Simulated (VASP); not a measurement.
# Ti in VASP: a series of runs

Ti is run at these levels: PBEsol; tasks: single point.

Everything below comes from runs of VASP 6.6.1. Logs are shortened: lines on timing, memory, paths and dates and some standing lists are left out, and cuts for length are marked.

## (1) The cell of the first run

It takes space group P6_3/mmc (No. 194, hexagonal). Conventional cell: a = 2.900 Å, b = 2.900 Å, c = 4.591 Å, α = 90.00°, β = 90.00°, γ = 120.00°. Ti (site symmetry -6m2) has 12 Ti at 2.84 to 2.90 Å within 3.7 Å.

## (2) Single point, PBEsol

Contents of INCAR:

```
PREC = Accurate
ENCUT = 520
EDIFF = 1E-6
ISMEAR = 0
SIGMA = 0.15
LREAL = F
LASPH = T
NELM = 60
ALGO = Normal
ISIF = 2
LWAVE = F
LCHARG = T
GGA = PS
LELF = T
LVHAR = T
NBANDS = 32
```

Contents of KPOINTS:

```
Automatic mesh
0
Gamma
  18 18 6
```

Contents of POSCAR:

```
Ti
1.0
    2.9001878206      0.0000000000      0.0000000000
   -1.4500939103      2.5116363284      0.0000000000
    0.0000000000      0.0000000000      9.1816218367
Ti
4
Direct
    0.3333333333      0.6666666667      0.1250000000
    0.3333333333      0.6666666667      0.6250000000
    0.6666666667      0.3333333333      0.3750000000
    0.6666666667      0.3333333333      0.8750000000
```

Potentials or basis: VASP PAW PBE potentials, release 64 (Ti_sv).

The run is started by

```bash
> cat potpaw_PBE.64/Ti_sv/POTCAR > POTCAR
> mpirun -np 1 vasp_std > vasp.out
```

OUTCAR:

```text
PREC = Accurate
   ENCUT = 520
   EDIFF = 1E-6
   ISMEAR = 0
   LREAL = F
   LASPH = T
   NELM = 60
   ISIF = 2
   GGA = PS

 ion  position               nearest neighbor table
   1  0.333  0.667  0.125-   3 2.84   4 2.84   3 2.84   4 2.84   3 2.84   4 2.84
   2  0.333  0.667  0.625-   3 2.84   4 2.84   3 2.84   4 2.84   3 2.84   4 2.84
   3  0.667  0.333  0.375-   1 2.84   2 2.84   1 2.84   2 2.84   1 2.84   2 2.84
   4  0.667  0.333  0.875-   1 2.84   2 2.84   1 2.84   2 2.84   1 2.84   2 2.84

  LATTYP: Found a hexagonal cell.
 ALAT       =     2.9001878206
 C/A-ratio  =     3.1658714555

  Lattice vectors:

 A1 = (   2.9001878206,   0.0000000000,   0.0000000000)
 A2 = (  -1.4500939103,   2.5116363284,   0.0000000000)
 A3 = (   0.0000000000,   0.0000000000,   9.1816218367)

Analysis of symmetry for initial positions (statically):
=====================================================================
 Subroutine PRICEL returns following result:

  LATTYP: Found a hexagonal cell.
 ALAT       =     2.9001878206
 C/A-ratio  =     1.5829357277

  Lattice vectors:

 A1 = (   2.9001878206,   0.0000000000,   0.0000000000)
 A2 = (  -1.4500939103,   2.5116363284,   0.0000000000)
 A3 = (   0.0000000000,   0.0000000000,   4.5908109183)

   2 primitive cells build up your supercell.

 Routine SETGRP: Setting up the symmetry group for a
 hexagonal supercell.

 Subroutine GETGRP returns: Found 24 space group operations
 (whereof 12 operations were pure point group operations)
 out of a pool of 24 trial point group operations.

The static configuration has the point symmetry D_3d.
 The point group associated with its full space group is D_6h.

Analysis of symmetry for dynamics (positions and initial velocities):
=====================================================================
 Subroutine PRICEL returns following result:

  LATTYP: Found a hexagonal cell.
 ALAT       =     2.9001878206
 C/A-ratio  =     1.5829357277

  Lattice vectors:

 A1 = (   2.9001878206,   0.0000000000,   0.0000000000)
 A2 = (  -1.4500939103,   2.5116363284,   0.0000000000)
 A3 = (   0.0000000000,   0.0000000000,   4.5908109183)

   2 primitive cells build up your supercell.

 Routine SETGRP: Setting up the symmetry group for a
 hexagonal supercell.

 Subroutine GETGRP returns: Found 24 space group operations
 (whereof 12 operations were pure point group operations)
 out of a pool of 24 trial point group operations.

The dynamic configuration has the point symmetry D_3d.
 The point group associated with its full space group is D_6h.

 Subroutine INISYM returns: Found 24 space group operations
 (whereof 12 operations are pure point group operations),
 and found     2 'primitive' translations

----------------------------------------------------------------------------------------

                                     Primitive cell

  volume of cell :      33.4405

  direct lattice vectors                    reciprocal lattice vectors
     2.900187821  0.000000000  0.000000000     0.344805255  0.199073407  0.000000000
    -1.450093910  2.511636328  0.000000000     0.000000000  0.398146813  0.000000000
     0.000000000  0.000000000  4.590810918     0.000000000  0.000000000  0.217826440

  length of vectors
     2.900187821  2.900187821  4.590810918     0.398146813  0.398146813  0.217826440

  position of ions in fractional coordinates (direct lattice)
     0.333333333  0.666666667  0.250000000
     0.666666667  0.333333333  0.750000000

  ion indices of the primitive-cell ions
   primitive index   ion index
                 1           1
                 2           3

----------------------------------------------------------------------------------------

 KPOINTS: Automatic mesh

Automatic generation of k-mesh.
 Grid dimensions read from file:
 generate k-points for:   18   18    6

 Generating k-lattice:

  Cartesian coordinates                     Fractional coordinates (reciprocal lattice)
     0.019155847  0.011059634  0.000000000     0.055555556 -0.000000000  0.000000000
     0.000000000  0.022119267  0.000000000     0.000000000  0.055555556  0.000000000
     0.000000000  0.000000000  0.018152203     0.000000000  0.000000000  0.166666667

  Length of vectors
     0.022119267  0.022119267  0.018152203

  Shift w.r.t. Gamma in fractional coordinates (k-lattice)
     0.000000000  0.000000000  0.000000000

 Subroutine IBZKPT returns following result:
 ===========================================

 Found    148 irreducible k-points:

 Following reciprocal coordinates:
            Coordinates               Weight
  0.000000  0.000000  0.000000      1.000000
  0.055556 -0.000000  0.000000      6.000000
  0.111111 -0.000000  0.000000      6.000000
  0.166667 -0.000000  0.000000      6.000000
  0.222222  0.000000  0.000000      6.000000
  0.277778 -0.000000  0.000000      6.000000
[... 16 lines left out ...]
  0.333333  0.111111  0.000000     12.000000
  0.388889  0.111111  0.000000     12.000000
 [... further k-points ...]
   k-points           NKPTS =    148   k-points in BZ     NKDIM =    148   number of bands    NBANDS=     32
   number of dos      NEDOS =    301   number of ions     NIONS =      4
   total plane-waves  NPLWV =  40320
   dimension x,y,z NGX =    24 NGY =   24 NGZ =   70
   dimension x,y,z NGXF=    48 NGYF=   48 NGZF=  140
   ions per type =               4
   NGX,Y,Z   is equivalent  to a cutoff of  13.76, 13.76, 12.67 a.u.
   NGXF,Y,Z  is equivalent  to a cutoff of  27.51, 27.51, 25.35 a.u.
 SYSTEM =  unknown system
   PREC   = accura    normal or accurate (medium, high low for compatibility)
   ISTART =      0    job   : 0-new  1-cont  2-samecut
   ICHARG =      2    charge: 1-file 2-atom 10-const
   ISPIN  =      1    spin polarized calculation?
   LNONCOLLINEAR =      F non collinear calculations
   LSORBIT =      F    spin-orbit coupling
   LASPH  =      T    aspherical Exc in radial PAW
   ENCUT  =  520.0 eV  38.22 Ry    6.18 a.u.   5.39  5.39 17.07*2*pi/ulx,y,z
   NELM   =     60;   NELMIN=  2; NELMDL= -5     # of ELM steps
   EDIFF  = 0.1E-05   stopping-criterion for ELM
   LREAL  =      F    real-space projection
   EDIFFG = 0.1E-04   stopping-criterion for IOM
   NSW    =      0    number of steps for IOM
   IBRION =     -1    ionic relax: 0-MD 1-quasi-New 2-CG
   NFREE  =      0    steps in history (QN), initial steepest desc. (CG)
   ISIF   =      2    stress and relaxation
   ISYM   =      2    0-nonsym 1-usesym 2-fastsym
   POTIM  = 0.5000    time-step for ionic-motion
   TEBEG  =    0.0;   TEEND  =   0.0 temperature during run
   PSTRESS=    0.0 pullay stress
   NELECT =      48.0000    total number of electrons
   NUPDOWN=      -1.0000    fix difference up-down
   EMIN   =  10.00;   EMAX   =-10.00  energy-range for DOS
   EFERMI =   0.00;   METHOD = LEGACY
   ISMEAR =     0;   SIGMA  =   0.15  broadening in eV -4-tet -1-fermi 0-gaus
   EFERMI_NEDOS =   21; number of points for ismear=-14 and -15
   IALGO  =     38    algorithm
   IMIX   =      4    mixing-type and parameters
     AMIX     =   0.40;   BMIX     =  1.00
     AMIX_MAG =   1.60;   BMIX_MAG =  1.00
  volume/ion in A,a.u.               =      16.72       112.83
  Fermi-wavevector in a.u.,A,eV,Ry     =   1.465732  2.769831 29.230341  2.148369
  Thomas-Fermi vector in A             =   2.581554
   LORBIT       =      0    0 simple, 1 ext, 2 COOP (PROOUT), +10 PAW based schemes
   GGA     = PS    functional components
   LHFCALC =     F    Hartree Fock is set to
   AEXX    =    0.0000 exact exchange contribution
   IVDW    =     0    specifies the selected vdW correction
   LEPSILON=     F    determine dielectric tensor
   LRPA    =     F    only Hartree local field effects (RPA)
 non-spin polarized calculation
 Gauss-broadening in eV      SIGMA  =   0.15
  energy-cutoff  :      520.00
  volume of cell :       66.88
 maximum number of plane-waves:      1847
 NGX is ok and might be reduce to    24

 number of electron      48.0000000 magnetization

 Free energy of the ion-electron system (eV)
  ---------------------------------------------------
  ext. energy  EPLUGINS =         0.00000000
  ---------------------------------------------------
  free energy    TOTEN  =       -33.38011524 eV

  energy without entropy =      -33.33427028  energy(sigma->0) =      -33.35719276

 E-fermi :   8.6142     XC(G=0): -11.8183

 val. band max:        8.6002858523   @ k =   0.2778   0.2778   0.1667
 cond. band min:       8.6156292976   @ k =   0.3333   0.1667   0.1667
 fundamental gap:      0.0153434452
 Fermi energy:         8.6142079043

 k-point     1 :       0.0000    0.0000    0.0000
  band No.  band energies     occupation
      1     -47.9496      2.00000
      2     -47.8686      2.00000
      3     -47.8686      2.00000
      4     -47.7865      2.00000
      5     -24.6876      2.00000
      6     -24.2900      2.00000
[... 24 lines left out ...]
     31       9.9377      0.00000
     32       9.9377      0.00000

 k-point     2 :       0.0556   -0.0000    0.0000
  band No.  band energies     occupation
      1     -47.9459      2.00000
      2     -47.8661      2.00000
      3     -47.8661      2.00000
      4     -47.7850      2.00000
      5     -24.6798      2.00000
      6     -24.2923      2.00000
[... 24 lines left out ...]
     31       9.8905      0.00000
     32       9.9954      0.00000

 k-point     3 :       0.1111   -0.0000    0.0000
  band No.  band energies     occupation
      1     -47.9354      2.00000
      2     -47.8587      2.00000
      3     -47.8587      2.00000
      4     -47.7809      2.00000
      5     -24.6569      2.00000
      6     -24.3007      2.00000
[... 24 lines left out ...]
     31       9.9336      0.00000
     32      10.1132      0.00000

 k-point     4 :       0.1667   -0.0000    0.0000
  band No.  band energies     occupation
      1     -47.9189      2.00000
      2     -47.8474      2.00000
      3     -47.8474      2.00000
      4     -47.7750      2.00000
      5     -24.6202      2.00000
      6     -24.3201      2.00000
[... 654 lines left out ...]
     31      10.2809      0.00000
     32      11.0640      0.00000

 k-point    23 :       0.3333    0.1111    0.0000
  band No.  band energies     occupation
      1     -47.8248      2.00000
      2     -47.7901      2.00000
      3     -47.7901      2.00000
      4     -47.7555      2.00000
      5     -24.5117      2.00000
      6     -24.5117      2.00000
[... 24 lines left out ...]
     31      10.3913      0.00000
     32      11.4867      0.00000

 k-point    24 :       0.3889    0.1111    0.0000
  band No.  band energies     occupation
      1     -47.8099      2.00000
      2     -47.7831      2.00000
      3     -47.7831      2.00000
      4     -47.7564      2.00000
      5     -24.5427      2.00000
      6     -24.5427      2.00000
[... 24 lines left out ...]
     31      10.5497      0.00000
     32      11.8899      0.00000

 [... further k-points ...]

------------------------ aborting loop because EDIFF is reached ----------------------------------------

  FORCE on cell =-STRESS in cart. coord.  units (eV):
  Direction    XX          YY          ZZ          XY          YZ          ZX
  --------------------------------------------------------------------------------------
  -------------------------------------------------------------------------------------
  Total       -0.0932057     -0.0932057     -0.1099133      0.0000000      0.0000000     -0.0000000
  in kB       -2.2328052     -2.2328052     -2.6330472      0.0000000      0.0000000     -0.0000000
  external PRESSURE =      -2.3662192 kB  Pullay stress =       0.0000000 kB

 VOLUME and BASIS-vectors are now :
 -----------------------------------------------------------------------------
  energy-cutoff  :      520.00
  volume of cell :       66.88
      direct lattice vectors                 reciprocal lattice vectors
     2.900187821  0.000000000  0.000000000     0.344805255  0.199073407  0.000000000
    -1.450093910  2.511636328  0.000000000     0.000000000  0.398146813  0.000000000
     0.000000000  0.000000000  9.181621837     0.000000000  0.000000000  0.108913220

 POSITION                                       TOTAL-FORCE (eV/Angst)
 -----------------------------------------------------------------------------------
     -0.00000      1.67442      1.14770        -0.000000     -0.000000      0.000000
     -0.00000      1.67442      5.73851         0.000000      0.000000      0.000000
      1.45009      0.83721      3.44311         0.000000      0.000000     -0.000000
      1.45009      0.83721      8.03392         0.000000     -0.000000     -0.000000
 -----------------------------------------------------------------------------------
    total drift:                               -0.000000      0.000000     -0.000000

  FREE ENERGIE OF THE ION-ELECTRON SYSTEM (eV)
  ---------------------------------------------------
  free  energy   TOTEN  =       -33.3801152382 eV

  energy  without entropy=      -33.3342702771  energy(sigma->0) =      -33.35719276
```

Wall time 2.2 min (1 thread of Intel Xeon 6975P-C (Granite Rapids), shared host); peak memory 0.35 GiB.

What came out:

| Quantity | Value |
| --- | --- |
| Free energy | -33.3801 eV |
| Pressure | -0.2 GPa |
| Band gap on the k mesh | zero (bands 24 and 25 overlap by 1.03 eV) |

Levels at points of the mesh, in eV from the Fermi level:
| k point | band 21 | band 22 | band 23 | band 24 | band 25 | band 26 | band 27 | band 28 |
| --- | --- | --- | --- | --- | --- | --- | --- | --- |
| (0.00, 0.00, 0.00) | 0.09 | 0.09 | 0.69 | 0.69 | 0.69 | 0.69 | 0.79 | 0.79 |
| (0.50, 0.00, 0.00) | -1.95 | -0.86 | -0.86 | -0.58 | 0.47 | 0.66 | 1.24 | 1.44 |
| (0.00, 0.00, 0.50) | 0.22 | 0.22 | 0.63 | 0.63 | 0.63 | 0.63 | 0.64 | 0.64 |
| (0.50, 0.00, 0.50) | -1.10 | -1.10 | -1.09 | -1.09 | 0.83 | 0.83 | 1.00 | 1.00 |

Caveat: the PAW data sets were made with another functional, which shifts forces and pressure a little.

## (3) Single point, PBEsol (atoms displaced along a vibrational mode)

Contents of INCAR:

```
PREC = Accurate ; ENCUT = 520
EDIFF = 1E-6 ; ISMEAR = 0
SIGMA = 0.15 ; LREAL = F
LASPH = T ; NELM = 60
ALGO = Fast ; ISIF = 2
LWAVE = F ; LCHARG = F
GGA = PS ; NBANDS = 32
```

KPOINTS is that of step 2.

Changes to POSCAR since step 2:

```diff
@@ -8,4 +8,4 @@
 Direct
-    0.3333333333      0.6666666667      0.1250000000
-    0.3333333333      0.6666666667      0.6250000000
+    0.3187825516      0.6666666667      0.1250000000
+    0.3478841151      0.6666666667      0.6250000000
     0.6666666667      0.3333333333      0.3750000000
```

Potentials or basis: VASP PAW PBE potentials, release 64 (Ti_sv).

The run is started by

```bash
> cat potpaw_PBE.64/Ti_sv/POTCAR > POTCAR
> mpirun -np 1 vasp_std > vasp.out
```

OUTCAR:

```text
PREC = Accurate
   ENCUT = 520
   EDIFF = 1E-6
   ISMEAR = 0
   LREAL = F
   LASPH = T
   NELM = 60
   ISIF = 2
   GGA = PS

 ion  position               nearest neighbor table
   1  0.319  0.667  0.125-   3 2.82   4 2.82   3 2.84   4 2.84   3 2.86   4 2.86
   2  0.348  0.667  0.625-   3 2.82   4 2.82   3 2.84   4 2.84   3 2.86   4 2.86
   3  0.667  0.333  0.375-   1 2.82   2 2.82   2 2.84   1 2.84   2 2.86   1 2.86
   4  0.667  0.333  0.875-   1 2.82   2 2.82   2 2.84   1 2.84   2 2.86   1 2.86

[... 1044 lines left out ...]
  Direction    XX          YY          ZZ          XY          YZ          ZX
  --------------------------------------------------------------------------------------
  -------------------------------------------------------------------------------------
  Total       -0.1462303     -0.1580962     -0.1624404      0.0000000      0.0000000      0.0000000
  in kB       -3.5030445     -3.7873008     -3.8913683      0.0000000      0.0000000      0.0000000
  external PRESSURE =      -3.7272378 kB  Pullay stress =       0.0000000 kB

 VOLUME and BASIS-vectors are now :
 -----------------------------------------------------------------------------
  energy-cutoff  :      520.00
  volume of cell :       66.88
      direct lattice vectors                 reciprocal lattice vectors
     2.900187821  0.000000000  0.000000000     0.344805255  0.199073407  0.000000000
    -1.450093910  2.511636328  0.000000000     0.000000000  0.398146813  0.000000000
     0.000000000  0.000000000  9.181621837     0.000000000  0.000000000  0.108913220

 POSITION                                       TOTAL-FORCE (eV/Angst)
 -----------------------------------------------------------------------------------
     -0.04220      1.67442      1.14770         0.057285      0.000611     -0.000000
      0.04220      1.67442      5.73851        -0.057285      0.000611     -0.000000
      1.45009      0.83721      3.44311        -0.000000     -0.000611     -0.000000
      1.45009      0.83721      8.03392        -0.000000     -0.000611      0.000000
 -----------------------------------------------------------------------------------
    total drift:                                0.000001     -0.000103     -0.000000

  FREE ENERGIE OF THE ION-ELECTRON SYSTEM (eV)
  ---------------------------------------------------
  free  energy   TOTEN  =       -33.3777918034 eV

  energy  without entropy=      -33.3319754290  energy(sigma->0) =      -33.35488362
```

Run time: 17 min. Hardware: 1 thread of Intel Xeon 6975P-C (Granite Rapids), shared host; peak memory 0.62 GiB.

What came out:

```yaml
Free_energy: -33.3778 eV
Pressure: -0.4 GPa
Largest_force: 0.057 eV/Å
Band_gap_on_the_k_mesh: zero (bands 24 and 25 overlap by 1.04 eV)
```

Forces on the atoms (eV/Å):
```
Ti   0.057  0.001  0.000
Ti  -0.057  0.001  0.000
Ti   0.000 -0.001  0.000
Ti   0.000 -0.001  0.000
```

Caveat: the cell differs from its parent crystal (atoms displaced along a vibrational mode); the PAW data sets were made with another functional, which shifts forces and pressure a little.
